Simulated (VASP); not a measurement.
# Ga4As3P (Pm) in VASP: single point with r2SCAN

Aim: the single point of Ga4As3P with r2SCAN.

Program: VASP 6.6.1. These are calculated values, not measurements. Logs are shortened: lines on timing, memory, paths and dates and some standing lists are left out, and cuts for length are marked.

### Step 1. The cell of the first run

It takes space group Pm (No. 6, monoclinic). The conventional cell has a = 6.522 Å, b = 3.957 Å, c = 6.848 Å, α = 90.00°, β = 90.00°, γ = 90.00°. Within 3.1 Å of P (site symmetry m) lie 4 Ga at 2.37 to 2.39 Å. Within 3.2 Å of As (site symmetry m) lie 4 Ga at 2.45 to 2.46 Å. As (site symmetry m) has 4 Ga at 2.43 to 2.47 Å within 3.2 Å. As (site symmetry m) has 4 Ga at 2.43 to 2.46 Å within 3.2 Å. Ga (site symmetry m) has 1 P at 2.38 Å and 3 As at 2.44 Å within 3.1 Å. Within 3.2 Å of Ga (site symmetry m) lie 4 As at 2.43 to 2.45 Å. Within 3.2 Å of Ga (site symmetry m) lie 2 P at 2.39 Å and 2 As at 2.46 to 2.47 Å. Ga (site symmetry m) has 1 P at 2.37 Å and 3 As at 2.45 to 2.46 Å within 3.1 Å.

### Step 2. Single point, r2SCAN

Contents of POSCAR:

```
Ga4As3P
1.0
    6.5216444484      0.0000000000     -0.0001349729
    0.0000000000      3.9572506350      0.0000000000
   -0.0001437437      0.0000000000      6.8477943918
P As Ga
1 3 4
Direct
   -0.0006877450      0.0000000000      0.3325459746
    0.0013853510      0.5000000000      0.8337885574
    0.4998535431      0.5000000000      0.1694690733
    0.5018208264      0.0000000000      0.6642562170
    0.3643013293      0.0000000000      0.3333257153
    0.3772590441      0.5000000000      0.8335956129
    0.8778204364      0.5000000000      0.1736205984
    0.8782472147      0.0000000000      0.6593982511
```

Contents of INCAR.step1:

```
PREC = Accurate ; ENCUT = 520
ISMEAR = 0 ; SIGMA = 0.01
LREAL = F ; LASPH = T
NELM = 100 ; NBANDS = 46
GGA = PE ; ALGO = Normal
EDIFF = 1E-4 ; LWAVE = T
LCHARG = F
```

Contents of INCAR.step2:

```
PREC = Accurate ; ENCUT = 520
EDIFF = 1E-6 ; ISMEAR = 0
SIGMA = 0.01 ; LREAL = F
LASPH = T ; NELM = 100
ALGO = Normal ; ISIF = 2
LWAVE = F ; LCHARG = F
METAGGA = R2SCAN ; LMIXTAU = T
NBANDS = 46 ; ISTART = 1
```

Contents of KPOINTS:

```
regular mesh
0
Gamma
  4 6 4
```

Potentials or basis: VASP PAW PBE potentials, release 64 (P, As, Ga_d).

Run with:

```bash
> cat potpaw_PBE.64/P/POTCAR potpaw_PBE.64/As/POTCAR potpaw_PBE.64/Ga_d/POTCAR > POTCAR
> cp INCAR.step1 INCAR
> mpirun -np 1 vasp_std > vasp.out
> cp INCAR.step2 INCAR
> mpirun -np 1 vasp_std > vasp.out
```

OUTCAR:

```text
PREC = Accurate
   ENCUT = 520
   EDIFF = 1E-6
   ISMEAR = 0
   LREAL = F
   LASPH = T
   NELM = 100
   ISIF = 2
   METAGGA = R2SCAN
   ISTART = 1

 ion  position               nearest neighbor table
   1  0.999  0.000  0.333-   8 2.37   5 2.38   7 2.39   7 2.39
   2  0.001  0.500  0.834-   8 2.45   8 2.45   6 2.45   7 2.46
   3  0.500  0.500  0.169-   6 2.43   5 2.44   5 2.44   7 2.47
   4  0.502  0.000  0.664-   6 2.43   6 2.43   5 2.44   8 2.46
   5  0.364  0.000  0.333-   1 2.38   4 2.44   3 2.44   3 2.44
   6  0.377  0.500  0.834-   4 2.43   4 2.43   3 2.43   2 2.45
   7  0.878  0.500  0.174-   1 2.39   1 2.39   2 2.46   3 2.47
   8  0.878  0.000  0.659-   1 2.37   2 2.45   2 2.45   4 2.46

  LATTYP: Found a simple monoclinic cell.
 ALAT       =     6.5216444498
 B/A-ratio  =     0.6067872399
 C/A-ratio  =     1.0500103840
 COS(beta)  =    -0.0000416874

  Lattice vectors:

 A1 = (   6.5216444484,   0.0000000000,  -0.0001349729)
 A2 = (   0.0000000000,   3.9572506350,   0.0000000000)
 A3 = (  -0.0001437437,   0.0000000000,   6.8477943918)

Analysis of symmetry for initial positions (statically):
=====================================================================
 Subroutine PRICEL returns:
 Original cell was already a primitive cell.

 Routine SETGRP: Setting up the symmetry group for a
 simple monoclinic supercell.

 Subroutine GETGRP returns: Found  2 space group operations
 (whereof  2 operations were pure point group operations)
 out of a pool of  4 trial point group operations.

The static configuration has the point symmetry C_1h.

Analysis of symmetry for dynamics (positions and initial velocities):
=====================================================================
 Subroutine PRICEL returns:
 Original cell was already a primitive cell.

 Routine SETGRP: Setting up the symmetry group for a
 simple monoclinic supercell.

 Subroutine GETGRP returns: Found  2 space group operations
 (whereof  2 operations were pure point group operations)
 out of a pool of  4 trial point group operations.

The dynamic configuration has the point symmetry C_1h.

 Subroutine INISYM returns: Found  2 space group operations
 (whereof  2 operations are pure point group operations),
 and found     1 'primitive' translations

----------------------------------------------------------------------------------------

                                     Primitive cell

  volume of cell :     176.7264

  direct lattice vectors                    reciprocal lattice vectors
     6.521644448  0.000000000 -0.000134973     0.153335560  0.000000000  0.000003219
     0.000000000  3.957250635  0.000000000     0.000000000  0.252700699  0.000000000
    -0.000143744  0.000000000  6.847794392     0.000003022  0.000000000  0.146032422

  length of vectors
     6.521644450  3.957250635  6.847794393     0.153335560  0.252700699  0.146032422

  position of ions in fractional coordinates (direct lattice)
     0.999312255  0.000000000  0.332545975
     0.001385351  0.500000000  0.833788557
     0.499853543  0.500000000  0.169469073
     0.501820826  0.000000000  0.664256217
     0.364301329  0.000000000  0.333325715
     0.377259044  0.500000000  0.833595613
     0.877820436  0.500000000  0.173620598
     0.878247215  0.000000000  0.659398251

  ion indices of the primitive-cell ions
   primitive index   ion index
                 1           1
                 2           2
                 3           3
                 4           4
                 5           5
                 6           6
                 7           7
                 8           8

----------------------------------------------------------------------------------------

 KPOINTS: regular mesh

Automatic generation of k-mesh.
 Grid dimensions read from file:
 generate k-points for:    4    6    4

 Generating k-lattice:

  Cartesian coordinates                     Fractional coordinates (reciprocal lattice)
     0.038333890  0.000000000  0.000000805     0.250000000  0.000000000  0.000000000
     0.000000000  0.042116783  0.000000000     0.000000000  0.166666667  0.000000000
     0.000000756  0.000000000  0.036508106     0.000000000  0.000000000  0.250000000

  Length of vectors
     0.038333890  0.042116783  0.036508106

  Shift w.r.t. Gamma in fractional coordinates (k-lattice)
     0.000000000  0.000000000  0.000000000

 Subroutine IBZKPT returns following result:
 ===========================================

 Found     40 irreducible k-points:

 Following reciprocal coordinates:
            Coordinates               Weight
  0.000000  0.000000  0.000000      1.000000
  0.250000  0.000000  0.000000      2.000000
  0.500000  0.000000  0.000000      1.000000
  0.000000  0.166667  0.000000      2.000000
  0.250000  0.166667  0.000000      4.000000
  0.500000  0.166667  0.000000      2.000000
[... 16 lines left out ...]
  0.500000  0.333333  0.250000      4.000000
 -0.250000  0.333333  0.250000      4.000000
 [... further k-points ...]
   k-points           NKPTS =     40   k-points in BZ     NKDIM =     40   number of bands    NBANDS=     46
   number of dos      NEDOS =    301   number of ions     NIONS =      8
   total plane-waves  NPLWV =  81000
   dimension x,y,z NGX =    50 NGY =   30 NGZ =   54
   dimension x,y,z NGXF=   100 NGYF=   60 NGZF=  108
   ions per type =               1   3   4
   NGX,Y,Z   is equivalent  to a cutoff of  12.75, 12.60, 13.11 a.u.
   NGXF,Y,Z  is equivalent  to a cutoff of  25.49, 25.21, 26.22 a.u.
 SYSTEM =  unknown system
   PREC   = accura    normal or accurate (medium, high low for compatibility)
   ISTART =      1    job   : 0-new  1-cont  2-samecut
   ICHARG =      0    charge: 1-file 2-atom 10-const
   ISPIN  =      1    spin polarized calculation?
   LNONCOLLINEAR =      F non collinear calculations
   LSORBIT =      F    spin-orbit coupling
   LASPH  =      T    aspherical Exc in radial PAW
   ENCUT  =  520.0 eV  38.22 Ry    6.18 a.u.  12.13  7.36 12.73*2*pi/ulx,y,z
   NELM   =    100;   NELMIN=  2; NELMDL=  0     # of ELM steps
   EDIFF  = 0.1E-05   stopping-criterion for ELM
   LREAL  =      F    real-space projection
   EDIFFG = 0.1E-04   stopping-criterion for IOM
   NSW    =      0    number of steps for IOM
   IBRION =     -1    ionic relax: 0-MD 1-quasi-New 2-CG
   NFREE  =      0    steps in history (QN), initial steepest desc. (CG)
   ISIF   =      2    stress and relaxation
   ISYM   =      2    0-nonsym 1-usesym 2-fastsym
   POTIM  = 0.5000    time-step for ionic-motion
   TEBEG  =    0.0;   TEEND  =   0.0 temperature during run
   PSTRESS=    0.0 pullay stress
   NELECT =      72.0000    total number of electrons
   NUPDOWN=      -1.0000    fix difference up-down
   EMIN   =  10.00;   EMAX   =-10.00  energy-range for DOS
   EFERMI =   0.00;   METHOD = LEGACY
   ISMEAR =     0;   SIGMA  =   0.01  broadening in eV -4-tet -1-fermi 0-gaus
   EFERMI_NEDOS =   21; number of points for ismear=-14 and -15
   IALGO  =     38    algorithm
   IMIX   =      4    mixing-type and parameters
     AMIX     =   0.40;   BMIX     =  1.00
     AMIX_MAG =   1.60;   BMIX_MAG =  1.00
  volume/ion in A,a.u.               =      22.09       149.08
  Fermi-wavevector in a.u.,A,eV,Ry     =   1.213627  2.293422 20.039889  1.472890
  Thomas-Fermi vector in A             =   2.349073
   LORBIT       =      0    0 simple, 1 ext, 2 COOP (PROOUT), +10 PAW based schemes
   METAGGA = R2SCAN    functional components
   LHFCALC =     F    Hartree Fock is set to
   AEXX    =    0.0000 exact exchange contribution
   IVDW    =     0    specifies the selected vdW correction
   LEPSILON=     F    determine dielectric tensor
   LRPA    =     F    only Hartree local field effects (RPA)
 non-spin polarized calculation
 Gauss-broadening in eV      SIGMA  =   0.01
  energy-cutoff  :      520.00
  volume of cell :      176.73
 maximum number of plane-waves:      4788
 NGX is ok and might be reduce to    50
   NGX = 25   NGY = 15   NGZ = 25

 number of electron      71.9999994 magnetization

 Free energy of the ion-electron system (eV)
  ---------------------------------------------------
  ext. energy  EPLUGINS =         0.00000000
  ---------------------------------------------------
  free energy    TOTEN  =      -102.48605955 eV

  energy without entropy =     -102.48605955  energy(sigma->0) =     -102.48605955

 E-fermi :   4.0633     XC(G=0): -10.2995

 val. band max:        3.9635669093   @ k =   0.0000   0.0000   0.0000
 cond. band min:       5.1164205628   @ k =   0.0000   0.0000   0.0000
 fundamental gap:      1.1528536535
 Fermi energy:         4.0633012034

 k-point     1 :       0.0000    0.0000    0.0000
  band No.  band energies     occupation
      1     -11.5067      2.00000
      2     -11.4778      2.00000
      3     -11.4361      2.00000
      4     -11.4163      2.00000
      5     -11.3779      2.00000
      6     -11.3610      2.00000
[... 38 lines left out ...]
     45       8.8117      0.00000
     46       9.7414      0.00000

 k-point     2 :       0.2500    0.0000    0.0000
  band No.  band energies     occupation
      1     -11.5041      2.00000
      2     -11.4749      2.00000
      3     -11.4325      2.00000
      4     -11.4159      2.00000
      5     -11.3791      2.00000
      6     -11.3637      2.00000
[... 38 lines left out ...]
     45       8.5247      0.00000
     46       9.3186      0.00000

 k-point     3 :       0.5000    0.0000    0.0000
  band No.  band energies     occupation
      1     -11.5015      2.00000
      2     -11.4719      2.00000
      3     -11.4276      2.00000
      4     -11.4155      2.00000
      5     -11.3803      2.00000
      6     -11.3664      2.00000
[... 38 lines left out ...]
     45       8.6929      0.00000
     46       8.7089      0.00000

 k-point     4 :       0.0000    0.1667    0.0000
  band No.  band energies     occupation
      1     -11.5036      2.00000
      2     -11.4797      2.00000
      3     -11.4447      2.00000
      4     -11.4158      2.00000
      5     -11.3737      2.00000
      6     -11.3602      2.00000
[... 920 lines left out ...]
     45       9.6810      0.00000
     46       9.8182      0.00000

 k-point    23 :       0.5000    0.3333    0.2500
  band No.  band energies     occupation
      1     -11.5022      2.00000
      2     -11.4808      2.00000
      3     -11.4535      2.00000
      4     -11.4225      2.00000
      5     -11.3806      2.00000
      6     -11.3617      2.00000
[... 38 lines left out ...]
     45       9.7495      0.00000
     46       9.7786      0.00000

 k-point    24 :      -0.2500    0.3333    0.2500
  band No.  band energies     occupation
      1     -11.5037      2.00000
      2     -11.4847      2.00000
      3     -11.4526      2.00000
      4     -11.4238      2.00000
      5     -11.3793      2.00000
      6     -11.3609      2.00000
[... 38 lines left out ...]
     45       9.6291      0.00000
     46       9.8761      0.00000

 [... further k-points ...]

------------------------ aborting loop because EDIFF is reached ----------------------------------------

  FORCE on cell =-STRESS in cart. coord.  units (eV):
  Direction    XX          YY          ZZ          XY          YZ          ZX
  --------------------------------------------------------------------------------------
  -------------------------------------------------------------------------------------
  Total        0.0433843      0.0479493      0.0716941      0.0000000      0.0000000      0.0015144
  in kB        0.3933164      0.4347016      0.6499690      0.0000000      0.0000000      0.0137290
  external PRESSURE =       0.4926623 kB  Pullay stress =       0.0000000 kB

 VOLUME and BASIS-vectors are now :
 -----------------------------------------------------------------------------
  energy-cutoff  :      520.00
  volume of cell :      176.73
      direct lattice vectors                 reciprocal lattice vectors
     6.521644448  0.000000000 -0.000134973     0.153335560  0.000000000  0.000003219
     0.000000000  3.957250635  0.000000000     0.000000000  0.252700699  0.000000000
    -0.000143744  0.000000000  6.847794392     0.000003022  0.000000000  0.146032422

 POSITION                                       TOTAL-FORCE (eV/Angst)
 -----------------------------------------------------------------------------------
      6.51711      0.00000      2.27707         0.002535      0.000000      0.004636
      0.00891      1.97863      5.70961        -0.001809      0.000000      0.002622
      3.25984      1.97863      1.16042         0.003063      0.000000      0.001652
      3.27260      0.00000      4.54862         0.001256      0.000000      0.002407
      2.37580      0.00000      2.28250        -0.007413      0.000000     -0.012224
      2.46023      1.97863      5.70824         0.000512      0.000000     -0.003148
      5.72481      1.97863      1.18880        -0.000607      0.000000      0.005971
      5.72752      0.00000      4.51531         0.002463      0.000000     -0.001916
 -----------------------------------------------------------------------------------
    total drift:                               -0.017553      0.000000     -0.020628

  FREE ENERGIE OF THE ION-ELECTRON SYSTEM (eV)
  ---------------------------------------------------
  free  energy   TOTEN  =      -102.4860595517 eV

  energy  without entropy=     -102.4860595517  energy(sigma->0) =     -102.48605955
```

Wall time 9.4 min (1 thread of Intel Xeon 6975P-C (Granite Rapids), shared host); peak memory 0.47 GiB.

What came out:

* Free energy: -102.4861 eV
* Pressure: 0.0 GPa
* Largest force: 0.014 eV/Å
* Band gap on the k mesh: 1.15 eV

Forces in eV/Å, atoms in the order of the input:
```
P    0.003  0.000  0.005
As  -0.002  0.000  0.003
As   0.003  0.000  0.002
As   0.001  0.000  0.002
Ga  -0.007  0.000 -0.012
Ga   0.001  0.000 -0.003
Ga  -0.001  0.000  0.006
Ga   0.002  0.000 -0.002
```

Caveat: the PAW data sets were made with another functional, which shifts forces and pressure a little.
